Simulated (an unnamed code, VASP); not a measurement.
# InGaP2 in VASP and in the unnamed code

INCAR

```
PREC     = Accurate       # precision mode
ENCUT    = 600            # plane-wave cutoff, eV
EDIFF    = 1E-6           # SCF threshold, eV
ISMEAR   = 0              # smearing method
SIGMA    = 0.1            # smearing width, eV
LREAL    = F              # projectors in reciprocal space
LASPH    = T              # aspherical terms in the spheres
NELM     = 60             # most SCF steps
ALGO     = Normal         # electronic algorithm
ISIF     = 3              # what is computed and relaxed
LWAVE    = F              # write WAVECAR
LCHARG   = F              # write CHGCAR
GGA      = PS             # functional
IBRION   = 2              # ionic algorithm
NSW      = 80             # ionic steps
EDIFFG   = -0.015         # ionic threshold
```

Contents of KPOINTS:

```
Automatic mesh
0
Gamma
  6 6 6
```

The input POSCAR:

```
InGaP2
1.0
    3.9893554908     -3.9893554908      0.0000000000
    3.9893554908      3.9893554908      0.0000000000
    0.0000000000      0.0000000000      5.6909895147
In Ga P
2 2 4
Direct
    0.0000000000      0.0000000000      0.5000000000
    0.5000000000      0.5000000000      0.5000000000
    0.0000000000      0.5000000000      0.0000000000
    0.5000000000      0.0000000000      0.0000000000
    0.2500000000      0.2500000000      0.7711101596
    0.7500000000      0.7500000000      0.7711101596
    0.7500000000      0.2500000000      0.2288898404
    0.2500000000      0.7500000000      0.2288898404
```

Input for the unnamed code:

```yaml
crystal:
  lattice:
    - [3.9893554908, -3.9893554908, 0.0]
    - [3.9893554908, 3.9893554908, 0.0]
    - [0.0, 0.0, 5.6909895147]
  atoms:
    - { symbol: In, position: [0.0, 0.0, 0.5] }
    - { symbol: In, position: [0.5, 0.5, 0.5] }
    - { symbol: Ga, position: [0.0, 0.5, 0.0] }
    - { symbol: Ga, position: [0.5, 0.0, 0.0] }
    - { symbol: P, position: [0.25, 0.25, 0.7711101596] }
    - { symbol: P, position: [0.75, 0.75, 0.7711101596] }
    - { symbol: P, position: [0.75, 0.25, 0.2288898404] }
    - { symbol: P, position: [0.25, 0.75, 0.2288898404] }
basis:
  ecutwfc: 420
kpoints:
  mp_grid: { grid: [6, 6, 6] }
hamiltonian:
  xc: pbesol
scf:
  occupations: { method: gaussian, width: 0.1 }
output:
  forces: true
  stress: true
  eigenvalues: true
relax:
  adjacent_minimum: "off"
  f_tol: 0.015
  max_steps: 60
  cell: { stress_tol: 0.15 }
```

Alike in both runs: task relaxation of cell and atoms; functional PBEsol; k mesh 6 × 6 × 6; occupations gaussian, width 0.1 eV; no spin polarisation.

|  | VASP | unnamed code |
| --- | --- | --- |
| version | VASP 6.6.1 | unnamed code |
| potentials or method | VASP PAW PBE potentials, release 64 (In_d, Ga_d, P), cutoff 600 eV | scalar-relativistic, plane waves, PAW |
| valence electrons in the cell | 72 | 72 |

|  | VASP | unnamed code | unnamed code less VASP |
| --- | --- | --- | --- |
| gap on the k mesh at the Fermi level, each at its own relaxed structure (eV) | 0.90 | 0.90 | -0.002 |
| relaxed volume (Å³/atom) | 22.64 | 22.64 | 0.000 |
| relaxed length of the cell vector where the two differ most (Å) | 5.691 | 5.691 | 0.0000 |

VASP's potentials were made for PBE, not for PBEsol.

Noted on VASP's run: the relaxation stopped at its first step, so nothing moved.

Cost of the runs:

- unnamed code: 72 s of wall time on 1 thread of an Arm Neoverse V1, started by `dft run input.yaml --threads 1 --pin off --max-ram 2560MiB --backend cpu --events-out ev --progress --plain --runs-dir out`.

Each time is that of a single run on a host shared with other jobs, which can slow it. The unnamed code's time covers its whole relaxation, of 2 steps. The unnamed code was a development build. These times show the scale of the cost.
